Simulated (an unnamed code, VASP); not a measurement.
Te2W: VASP beside the unnamed code

Contents of INCAR:

```
  PREC = Accurate
  ENCUT = 400
  EDIFF = 1E-6
  ISMEAR = -1
  SIGMA = 0.02
  LREAL = False
  LASPH = True
  NELM = 120
  ALGO = Normal
  ISIF = 2
  LWAVE = False
  LCHARG = False
  LDIPOL = True
  IDIPOL = 3
  DIPOL = 0.5 0.5 0.284
  GGA = PE
  NBANDS = 20
  GGA_COMPAT = False
  NELMDL = -8
```

The input KPOINTS:

```
Automatic mesh
0
Gamma
  12 12 1
```

The input POSCAR:

```
Te2W
1.0
    3.5603747504      0.0089009369      0.0000000000
   -1.7724789378      3.0789245124      0.0000000000
    0.0000000000      0.0000000000     31.6987057624
W Te
1 2
Direct
    0.3329059547      0.6666682757      0.2839232639
    0.6668803560      0.3333325288      0.3404765140
    0.6668803560      0.3333325288      0.2273700138
```

Input for the unnamed code:

```yaml
crystal:
  lattice:
    - [3.5603747504, 0.0089009369, 0.0]
    - [-1.7724789378, 3.0789245124, 0.0]
    - [0.0, 0.0, 31.6987057624]
  atoms:
    - { symbol: W, position: [0.3329059547, 0.6666682757, 0.2839232639] }
    - { symbol: Te, position: [0.666880356, 0.3333325288, 0.340476514] }
    - { symbol: Te, position: [0.666880356, 0.3333325288, 0.2273700138] }
  periodic: [true, true, false]
kpoints:
  mp_grid: { grid: [12, 12, 1] }
  band_path:
    path:
      - [0.0, 0.0, 0.0]
      - [0.5, 0.0, 0.0]
      - [0.3333333333, 0.3333333333, 0.0]
      - [0.333333, 0.330729, 0.0]
    npoints: 1
hamiltonian:
  xc: pbe
scf:
  occupations: { method: fermi_dirac, width: 0.02 }
  n_extra_bands: 4
output:
  forces: true
  stress: true
  eigenvalues: true
```

Change from the starting cell: shear_xy strain +0.5%.

Alike in both runs: task single point; functional PBE; k mesh 12 × 12 × 1; occupations fermi-dirac, width 0.02 eV; no spin polarisation.

|  | VASP | unnamed code |
| --- | --- | --- |
| version | VASP 6.6.1 | unnamed code |
| potentials or method | VASP PAW PBE potentials, release 64 (W_sv, Te) | plane waves, PAW |
| plane-wave cutoff (eV) | 400 | 420 |
| valence electrons in the cell | 26 | 46 |

|  | VASP | unnamed code | unnamed code less VASP |
| --- | --- | --- | --- |
| gap on the k mesh at the Fermi level (eV) | 1.01 | 1.02 | +0.005 |
| rms of the force components (eV/Å) | 0.149 | 0.139 | -0.0092 |

Atom by atom the forces differ by 0.009 eV/Å (rms over components). The functional is the same, so the differences come from potentials, cutoffs and numerics. VASP's potentials hold 26 valence electrons a cell and the unnamed code's 46, so a difference there can come from the potentials and not from the codes.

Neither program's run includes spin-orbit coupling.

Cost of the runs:

|  | VASP | unnamed code |
| --- | --- | --- |
| wall time | not given | 19 s |
| run on | 1 core | 4 threads |
| processor | virtual AMD Turin | Intel Xeon Platinum 8259CL (Skylake/Cascade Lake) |
| launch command | `mpirun -np 1 vasp_std > vasp.out` | `dft run input.yaml --threads 4 --pin off --max-ram 5529MiB --backend cpu --events-out ev --progress --plain --runs-dir out` |

Each time is that of a single run on a host shared with other jobs, which can slow it. A time includes anything else that the run computed. The unnamed code was a development build.
